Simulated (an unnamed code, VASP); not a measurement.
# Co3AuC: VASP beside the unnamed code

```
CELL_PARAMETERS angstrom
3.84168 0.00000 0.00000
0.00000 3.84168 0.00000
0.00000 0.00000 3.84168
ATOMIC_POSITIONS crystal
Au 0.00000 0.00000 0.00000
C 0.50000 0.50000 0.50000
Co 0.50000 0.50000 0.00000
Co 0.50000 0.00000 0.50000
Co 0.00000 0.50000 0.50000
```

Alike in both runs: task single point; functional PBE; k mesh 10 × 10 × 10; occupations gaussian, width 0.1 eV; collinear spin.

|  | VASP | unnamed code |
| --- | --- | --- |
| version | VASP 6.6.1 | unnamed code |
| potentials or method | VASP PAW PBE potentials, release 64 (Au, C, Co) | scalar-relativistic, plane waves, PAW |
| plane-wave cutoff (eV) | 520 | 420 |
| valence electrons in the cell | 42 | 74 |

```csv
,VASP,unnamed code,unnamed code less VASP
gap on the k mesh at the Fermi level (eV),none,none,-
pressure (GPa),-0.3,0.0,+0.28
net moment per atom (μB),0.82,0.83,+0.011
size of the moment on the site where the two differ most (μB),1.36,1.31,-0.054
```

Site moments also hang on the region over which each program counts them. A gap of «none» marks a metal or a gap that the smearing closes. VASP's potentials hold 42 valence electrons a cell and the unnamed code's 74, so a difference there can come from the potentials and not from the codes.

Spin-orbit coupling is off throughout.

Time and hardware:

- unnamed code: 66 s of wall time on 1 thread of an Arm Neoverse V1, started by `dft run input.yaml --threads 1 --pin off --max-ram 2560MiB --backend cpu --events-out ev --progress --plain --runs-dir out`.

Each time is that of a single run on a host shared with other jobs, which can slow it. A time includes anything else that the run computed. The unnamed code was a development build. These times show the scale of the cost.
